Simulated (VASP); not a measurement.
# ZrS2 in VASP: further runs

The runs below take ZrS2 through single point, with PBE+D3(BJ).

Program: VASP 6.6.1. These are calculated values, not measurements. Logs are shortened: lines on timing, memory, paths and dates and some standing lists are left out, and cuts for length are marked.

## (1) The cell of the first run

The cell holds a slab with vacuum, 3 atoms: a = 3.649 Å, b = 3.649 Å, c = 32.000 Å, α = 90.00°, β = 90.00°, γ = 120.00°.

## (2) Single point, PBE+D3(BJ)

Input file INCAR:

```
SYSTEM = ZrS2
PREC = Accurate
ENCUT = 400
EDIFF = 1E-6
ISMEAR = 0
SIGMA = 0.02
LREAL = .False.
LASPH = .True.
NELM = 120
ALGO = Normal
ISIF = 2
LWAVE = .False.
LCHARG = .False.
LDIPOL = .True.
IDIPOL = 3
DIPOL = 0.5 0.5 0.500
GGA = PE
IVDW = 12
NBANDS = 19
GGA_COMPAT = .False.
NELMDL = -8
```

Input file KPOINTS:

```
regular mesh
0
Gamma
  9 9 1
  0 0 0
```

Input file POSCAR:

```
ZrS2
1.0
    3.6490000000      0.0000000000      0.0000000000
   -1.8245000000      3.1601266984      0.0000000000
    0.0000000000      0.0000000000     32.0000000000
Zr S
1 2
Direct
    0.0000000000      0.0000000000      0.5000000000
    0.3333333333      0.6666666667      0.5426250000
    0.6666666667      0.3333333333      0.4573750000
```

Potentials or basis: VASP PAW PBE potentials, release 64 (Zr_sv, S).

The run is started by

```console
> cat potpaw_PBE.64/Zr_sv/POTCAR potpaw_PBE.64/S/POTCAR > POTCAR
> mpirun -np 1 vasp_std > vasp.out
```

OUTCAR:

```text
SYSTEM = ZrS2
   PREC = Accurate
   ENCUT = 400
   EDIFF = 1E-6
   ISMEAR = 0
   LREAL = .False.
   LASPH = .True.
   NELM = 120
   ISIF = 2
   GGA = PE
   IVDW = 12
   NELMDL = -8
 IVDW          = 12

 ion  position               nearest neighbor table
   1  0.000  0.000  0.500-   2 2.51   3 2.51   2 2.51   3 2.51   3 2.51   2 2.51
   2  0.333  0.667  0.543-   1 2.51   1 2.51   1 2.51
   3  0.667  0.333  0.457-   1 2.51   1 2.51   1 2.51

  LATTYP: Found a hexagonal cell.
 ALAT       =     3.6490000000
 C/A-ratio  =     8.7695258975

  Lattice vectors:

 A1 = (   3.6490000000,   0.0000000000,   0.0000000000)
 A2 = (  -1.8245000000,   3.1601266984,   0.0000000000)
 A3 = (   0.0000000000,   0.0000000000,  32.0000000000)

Analysis of symmetry for initial positions (statically):
=====================================================================
 Subroutine PRICEL returns:
 Original cell was already a primitive cell.

 Routine SETGRP: Setting up the symmetry group for a
 hexagonal supercell.

 Subroutine GETGRP returns: Found 12 space group operations
 (whereof 12 operations were pure point group operations)
 out of a pool of 24 trial point group operations.

The static configuration has the point symmetry D_3d.

Analysis of symmetry for dynamics (positions and initial velocities):
=====================================================================
 Subroutine PRICEL returns:
 Original cell was already a primitive cell.

 Routine SETGRP: Setting up the symmetry group for a
 hexagonal supercell.

 Subroutine GETGRP returns: Found 12 space group operations
 (whereof 12 operations were pure point group operations)
 out of a pool of 24 trial point group operations.

The dynamic configuration has the point symmetry D_3d.

 Subroutine INISYM returns: Found 12 space group operations
 (whereof 12 operations are pure point group operations),
 and found     1 'primitive' translations

----------------------------------------------------------------------------------------

                                     Primitive cell

  volume of cell :     369.0017

  direct lattice vectors                    reciprocal lattice vectors
     3.649000000  0.000000000  0.000000000     0.274047684  0.158221504  0.000000000
    -1.824500000  3.160126698  0.000000000     0.000000000  0.316443009  0.000000000
     0.000000000  0.000000000 32.000000000     0.000000000  0.000000000  0.031250000

  length of vectors
     3.649000000  3.649000000 32.000000000     0.316443009  0.316443009  0.031250000

[... 74 lines left out ...]
   NFREE  =      0    steps in history (QN), initial steepest desc. (CG)
   ISIF   =      2    stress and relaxation
   ISYM   =      2    0-nonsym 1-usesym 2-fastsym
   POTIM  = 0.5000    time-step for ionic-motion
   TEBEG  =    0.0;   TEEND  =   0.0 temperature during run
   PSTRESS=    0.0 pullay stress
   NELECT =      24.0000    total number of electrons
   NUPDOWN=      -1.0000    fix difference up-down
   EMIN   =  10.00;   EMAX   =-10.00  energy-range for DOS
   EFERMI =   0.00;   METHOD = LEGACY
   ISMEAR =     0;   SIGMA  =   0.02  broadening in eV -4-tet -1-fermi 0-gaus
   EFERMI_NEDOS =   21; number of points for ismear=-14 and -15
   IALGO  =     38    algorithm
   IMIX   =      4    mixing-type and parameters
     AMIX     =   0.40;   BMIX     =  1.00
     AMIX_MAG =   1.60;   BMIX_MAG =  1.00
  volume/ion in A,a.u.               =     123.00       830.05
  Fermi-wavevector in a.u.,A,eV,Ry     =   0.658369  1.244136  5.897435  0.433449
  Thomas-Fermi vector in A             =   1.730169
   LORBIT       =      0    0 simple, 1 ext, 2 COOP (PROOUT), +10 PAW based schemes
   GGA     = PE    functional components
   LHFCALC =     F    Hartree Fock is set to
   AEXX    =    0.0000 exact exchange contribution
   IVDW    =    12    specifies the selected vdW correction
   LEPSILON=     F    determine dielectric tensor
   LRPA    =     F    only Hartree local field effects (RPA)
 non-spin polarized calculation
 Gauss-broadening in eV      SIGMA  =   0.02
  energy-cutoff  :      400.00
  volume of cell :      369.00
 maximum number of plane-waves:      6768
 NGX is ok and might be reduce to    24
   NGX = 11   NGY = 11   NGZ =105

 number of electron      24.0000009 magnetization

 dipolmoment           0.000000      0.000000     -0.000000 electrons x Angstroem

 Free energy of the ion-electron system (eV)
  ---------------------------------------------------
  ext. energy  EPLUGINS =         0.00000000
  ---------------------------------------------------
  free energy    TOTEN  =       -21.30579135 eV

  energy without entropy =      -21.30579135  energy(sigma->0) =      -21.30579135

 E-fermi :  -4.2632     XC(G=0):  -2.0543

 val. band max:       -4.4200505654   @ k =   0.0000   0.0000   0.0000
 cond. band min:      -3.0013197016   @ k =   0.4444  -0.0000   0.0000
 fundamental gap:      1.4187308639
 Fermi energy:        -4.2631795131

 k-point     1 :       0.0000    0.0000    0.0000
  band No.  band energies     occupation
      1     -53.0502      2.00000
      2     -31.1687      2.00000
      3     -30.9931      2.00000
      4     -30.9931      2.00000
      5     -17.0024      2.00000
      6     -15.6002      2.00000
[... 241 lines left out ...]
      6     -15.7235      2.00000
[... 11 lines left out ...]
     18       4.6427      0.00000
     19       4.6461      0.00000

------------------------ aborting loop because EDIFF is reached ----------------------------------------

 vacuum level on the upper side and lower side of the slab       (xc-potential included)        -0.006        -0.006

 Edisp (eV)   -0.75036

 E8    (eV) :    -0.3405

  FORCE on cell =-STRESS in cart. coord.  units (eV):
  Direction    XX          YY          ZZ          XY          YZ          ZX
  --------------------------------------------------------------------------------------
  -------------------------------------------------------------------------------------
  Total       2.04041     2.04041     3.03716     0.00000     0.00000    -0.00000
  in kB       8.85933     8.85933    13.18711     0.00000     0.00000    -0.00000
  external pressure =       10.30 kB  Pullay stress =        0.00 kB

 VOLUME and BASIS-vectors are now :
 -----------------------------------------------------------------------------
  energy-cutoff  :      400.00
  volume of cell :      369.00
      direct lattice vectors                 reciprocal lattice vectors
     3.649000000  0.000000000  0.000000000     0.274047684  0.158221504  0.000000000
    -1.824500000  3.160126698  0.000000000     0.000000000  0.316443009  0.000000000
     0.000000000  0.000000000 32.000000000     0.000000000  0.000000000  0.031250000

 POSITION                                       TOTAL-FORCE (eV/Angst)
 -----------------------------------------------------------------------------------
      0.00000      0.00000     16.00000         0.000000      0.000000      0.000000
     -0.00000      2.10675     17.36400         0.000000      0.000000      1.131459
      1.82450      1.05338     14.63600        -0.000000     -0.000000     -1.131459
 -----------------------------------------------------------------------------------
    total drift:                               -0.000000      0.000000      0.000000

  FREE ENERGIE OF THE ION-ELECTRON SYSTEM (eV)
  ---------------------------------------------------
  free  energy   TOTEN  =       -22.0561502495 eV

  energy  without entropy=      -22.0561502495  energy(sigma->0) =      -22.05615025

 vacuum level on the upper side and lower side of the slab         1.991         1.991
```

Run time: 3 min. Hardware: 1 thread of Intel Xeon 8481C, shared host; peak memory 0.36 GiB.

Results:

```yaml
Free_energy: -22.0562 eV
Largest_force: 1.131 eV/Å
Band_gap_on_the_k_mesh: 1.42 eV (least direct gap 1.70 eV)
Dispersion_energy_per_atom: -0.250 eV
```

Forces in eV/Å, atoms in the order of the input:
```
Zr   0.000  0.000  0.000
S    0.000  0.000  1.131
S    0.000  0.000 -1.131
```

## (3) Single point, PBE+D3(BJ)

This run uses another cell than the first one.

Input file INCAR:

```
ALGO = Normal
DIPOL = 0.5 0.5 0.500
EDIFF = 1E-6
ENCUT = 400
GGA = PE
GGA_COMPAT = False
IDIPOL = 3
ISIF = 2
ISMEAR = 0
IVDW = 12
LASPH = True
LCHARG = True
LDIPOL = True
LELF = True
LREAL = False
LVACPOTAV = True
LVHAR = True
LWAVE = False
NBANDS = 19
NELM = 120
NELMDL = -8
PREC = Accurate
SIGMA = 0.02
```

Input file KPOINTS:

```
k-points
0
Gamma
  9 9 1
```

Input file POSCAR:

```
ZrS2
1.0
    3.5280000000      0.0000000000      0.0000000000
   -1.7640000000      3.0553376246      0.0000000000
    0.0000000000      0.0000000000     32.0000000000
Zr S
1 2
Direct
    0.0000000000      0.0000000000      0.5000000000
    0.3333333333      0.6666666667      0.5455781250
    0.6666666667      0.3333333333      0.4544218750
```

Potentials or basis: VASP PAW PBE potentials, release 64 (Zr_sv, S).

The run is started by

```console
> cat potpaw_PBE.64/Zr_sv/POTCAR potpaw_PBE.64/S/POTCAR > POTCAR
> mpirun -np 1 vasp_std > vasp.out
```

OUTCAR:

```text
EDIFF = 1E-6
   ENCUT = 400
   GGA = PE
   ISIF = 2
   ISMEAR = 0
   IVDW = 12
   LASPH = True
   LREAL = False
   NELM = 120
   NELMDL = -8
   PREC = Accurate
 IVDW          = 12

 ion  position               nearest neighbor table
   1  0.000  0.000  0.500-   2 2.51   3 2.51   3 2.51   2 2.51   3 2.51   2 2.51
   2  0.333  0.667  0.546-   1 2.51   1 2.51   1 2.51
   3  0.667  0.333  0.454-   1 2.51   1 2.51   1 2.51

  LATTYP: Found a hexagonal cell.
 ALAT       =     3.5280000000
 C/A-ratio  =     9.0702947846

  Lattice vectors:

 A1 = (   3.5280000000,   0.0000000000,   0.0000000000)
 A2 = (  -1.7640000000,   3.0553376246,   0.0000000000)
 A3 = (   0.0000000000,   0.0000000000,  32.0000000000)

Analysis of symmetry for initial positions (statically):
=====================================================================
 Subroutine PRICEL returns:
 Original cell was already a primitive cell.

 Routine SETGRP: Setting up the symmetry group for a
 hexagonal supercell.

 Subroutine GETGRP returns: Found 12 space group operations
 (whereof 12 operations were pure point group operations)
 out of a pool of 24 trial point group operations.

The static configuration has the point symmetry D_3d.

Analysis of symmetry for dynamics (positions and initial velocities):
=====================================================================
 Subroutine PRICEL returns:
 Original cell was already a primitive cell.

 Routine SETGRP: Setting up the symmetry group for a
 hexagonal supercell.

 Subroutine GETGRP returns: Found 12 space group operations
 (whereof 12 operations were pure point group operations)
 out of a pool of 24 trial point group operations.

The dynamic configuration has the point symmetry D_3d.

 Subroutine INISYM returns: Found 12 space group operations
 (whereof 12 operations are pure point group operations),
 and found     1 'primitive' translations

----------------------------------------------------------------------------------------

                                     Primitive cell

  volume of cell :     344.9354

  direct lattice vectors                    reciprocal lattice vectors
     3.528000000  0.000000000  0.000000000     0.283446712  0.163648035  0.000000000
    -1.764000000  3.055337625  0.000000000     0.000000000  0.327296071  0.000000000
     0.000000000  0.000000000 32.000000000     0.000000000  0.000000000  0.031250000

  length of vectors
     3.528000000  3.528000000 32.000000000     0.327296071  0.327296071  0.031250000

  position of ions in fractional coordinates (direct lattice)
     0.000000000  0.000000000  0.500000000
     0.333333333  0.666666667  0.545578125
     0.666666667  0.333333333  0.454421875

  ion indices of the primitive-cell ions
   primitive index   ion index
                 1           1
                 2           2
                 3           3

----------------------------------------------------------------------------------------

 KPOINTS: k-points

Automatic generation of k-mesh.
 Grid dimensions read from file:
 generate k-points for:    9    9    1

 Generating k-lattice:

  Cartesian coordinates                     Fractional coordinates (reciprocal lattice)
[... 22 lines left out ...]
  0.111111  0.111111  0.000000      6.000000
  0.222222  0.111111  0.000000     12.000000
  0.333333  0.111111  0.000000     12.000000
  0.444444  0.111111  0.000000      6.000000
  0.222222  0.222222  0.000000      6.000000
  0.333333  0.222222  0.000000     12.000000
  0.333333  0.333333  0.000000      2.000000
   k-points           NKPTS =     12   k-points in BZ     NKDIM =     12   number of bands    NBANDS=     19
   number of dos      NEDOS =    301   number of ions     NIONS =      3
   total plane-waves  NPLWV = 120960
   dimension x,y,z NGX =    24 NGY =   24 NGZ =  210
   dimension x,y,z NGXF=    48 NGYF=   48 NGZF=  420
   ions per type =               1   2
   NGX,Y,Z   is equivalent  to a cutoff of  11.31, 11.31, 10.91 a.u.
   NGXF,Y,Z  is equivalent  to a cutoff of  22.62, 22.62, 21.82 a.u.
 SYSTEM =  unknown system
   PREC   = accura    normal or accurate (medium, high low for compatibility)
   ISTART =      0    job   : 0-new  1-cont  2-samecut
   ICHARG =      2    charge: 1-file 2-atom 10-const
   ISPIN  =      1    spin polarized calculation?
   LNONCOLLINEAR =      F non collinear calculations
   LSORBIT =      F    spin-orbit coupling
   LASPH  =      T    aspherical Exc in radial PAW
   ENCUT  =  400.0 eV  29.40 Ry    5.42 a.u.   5.75  5.75 52.18*2*pi/ulx,y,z
   NELM   =    120;   NELMIN=  2; NELMDL= -8     # of ELM steps
   EDIFF  = 0.1E-05   stopping-criterion for ELM
   LREAL  =      F    real-space projection
   EDIFFG = 0.1E-04   stopping-criterion for IOM
   NSW    =      0    number of steps for IOM
   IBRION =     -1    ionic relax: 0-MD 1-quasi-New 2-CG
   NFREE  =      0    steps in history (QN), initial steepest desc. (CG)
   ISIF   =      2    stress and relaxation
   ISYM   =      2    0-nonsym 1-usesym 2-fastsym
   POTIM  = 0.5000    time-step for ionic-motion
   TEBEG  =    0.0;   TEEND  =   0.0 temperature during run
   PSTRESS=    0.0 pullay stress
   NELECT =      24.0000    total number of electrons
   NUPDOWN=      -1.0000    fix difference up-down
   EMIN   =  10.00;   EMAX   =-10.00  energy-range for DOS
   EFERMI =   0.00;   METHOD = LEGACY
   ISMEAR =     0;   SIGMA  =   0.02  broadening in eV -4-tet -1-fermi 0-gaus
   EFERMI_NEDOS =   21; number of points for ismear=-14 and -15
   IALGO  =     38    algorithm
   IMIX   =      4    mixing-type and parameters
     AMIX     =   0.40;   BMIX     =  1.00
     AMIX_MAG =   1.60;   BMIX_MAG =  1.00
  volume/ion in A,a.u.               =     114.98       775.91
  Fermi-wavevector in a.u.,A,eV,Ry     =   0.673337  1.272423  6.168651  0.453383
  Thomas-Fermi vector in A             =   1.749727
   LORBIT       =      0    0 simple, 1 ext, 2 COOP (PROOUT), +10 PAW based schemes
   GGA     = PE    functional components
   LHFCALC =     F    Hartree Fock is set to
   AEXX    =    0.0000 exact exchange contribution
   IVDW    =    12    specifies the selected vdW correction
   LEPSILON=     F    determine dielectric tensor
   LRPA    =     F    only Hartree local field effects (RPA)
 non-spin polarized calculation
 Gauss-broadening in eV      SIGMA  =   0.02
  energy-cutoff  :      400.00
  volume of cell :      344.94
 maximum number of plane-waves:      6292
 NGX is ok and might be reduce to    24
   NGX = 11   NGY = 11   NGZ =105

 number of electron      23.9999998 magnetization

 dipolmoment           0.000000      0.000000     -0.000000 electrons x Angstroem

 Free energy of the ion-electron system (eV)
  ---------------------------------------------------
  ext. energy  EPLUGINS =         0.00000000
  ---------------------------------------------------
  free energy    TOTEN  =       -21.25180468 eV

  energy without entropy =      -21.25180468  energy(sigma->0) =      -21.25180468

 E-fermi :  -3.8497     XC(G=0):  -2.1490

 val. band max:       -4.0412286413   @ k =   0.0000   0.0000   0.0000
 cond. band min:      -3.1696072062   @ k =   0.4444  -0.0000   0.0000
 fundamental gap:      0.8716214352
 Fermi energy:        -3.8497332607

 k-point     1 :       0.0000    0.0000    0.0000
  band No.  band energies     occupation
      1     -52.7251      2.00000
      2     -30.8686      2.00000
      3     -30.6450      2.00000
      4     -30.6450      2.00000
      5     -16.8921      2.00000
      6     -15.6155      2.00000
[... 241 lines left out ...]
      6     -15.5275      2.00000
[... 11 lines left out ...]
     18       4.5942      0.00000
     19       5.0757      0.00000

------------------------ aborting loop because EDIFF is reached ----------------------------------------

 Edisp (eV)   -0.79236

 E8    (eV) :    -0.3597

  FORCE on cell =-STRESS in cart. coord.  units (eV):
  Direction    XX          YY          ZZ          XY          YZ          ZX
  --------------------------------------------------------------------------------------
  -------------------------------------------------------------------------------------
  Total       3.53129     3.53129     2.06991     0.00000     0.00000     0.00000
  in kB      16.40236    16.40236     9.61446     0.00000     0.00000     0.00000
  external pressure =       14.14 kB  Pullay stress =        0.00 kB

 VOLUME and BASIS-vectors are now :
 -----------------------------------------------------------------------------
  energy-cutoff  :      400.00
  volume of cell :      344.94
      direct lattice vectors                 reciprocal lattice vectors
     3.528000000  0.000000000  0.000000000     0.283446712  0.163648035  0.000000000
    -1.764000000  3.055337625  0.000000000     0.000000000  0.327296071  0.000000000
     0.000000000  0.000000000 32.000000000     0.000000000  0.000000000  0.031250000

 POSITION                                       TOTAL-FORCE (eV/Angst)
 -----------------------------------------------------------------------------------
      0.00000      0.00000     16.00000         0.000000      0.000000      0.000000
     -0.00000      2.03689     17.45850         0.000000      0.000000      0.726167
      1.76400      1.01845     14.54150        -0.000000     -0.000000     -0.726167
 -----------------------------------------------------------------------------------
    total drift:                               -0.000000      0.000000      0.000000

  FREE ENERGIE OF THE ION-ELECTRON SYSTEM (eV)
  ---------------------------------------------------
  free  energy   TOTEN  =       -22.0441668461 eV

  energy  without entropy=      -22.0441668461  energy(sigma->0) =      -22.04416685

 vacuum level on the upper side and lower side of the slab         2.117         2.117
```

Wall time 79 s (1 thread of Intel Xeon (Emerald Rapids), shared host); peak memory 0.36 GiB.

Results:

```yaml
Free_energy: -22.0442 eV
Largest_force: 0.726 eV/Å
Band_gap_on_the_k_mesh: 0.87 eV (least direct gap 1.65 eV)
Dispersion_energy_per_atom: -0.264 eV
```

Forces in eV/Å, atoms in the order of the input:
```
Zr   0.000  0.000  0.000
S    0.000  0.000  0.726
S    0.000  0.000 -0.726
```

Levels at points of the mesh, in eV from the valence-band top:
| k point | band 10 | band 11 | band 12 | band 13 | band 14 | band 15 |
| --- | --- | --- | --- | --- | --- | --- |
| (0.00, 0.00, 0.00) | -1.19 | 0.00 | 0.00 | 1.65 | 1.65 | 2.44 |
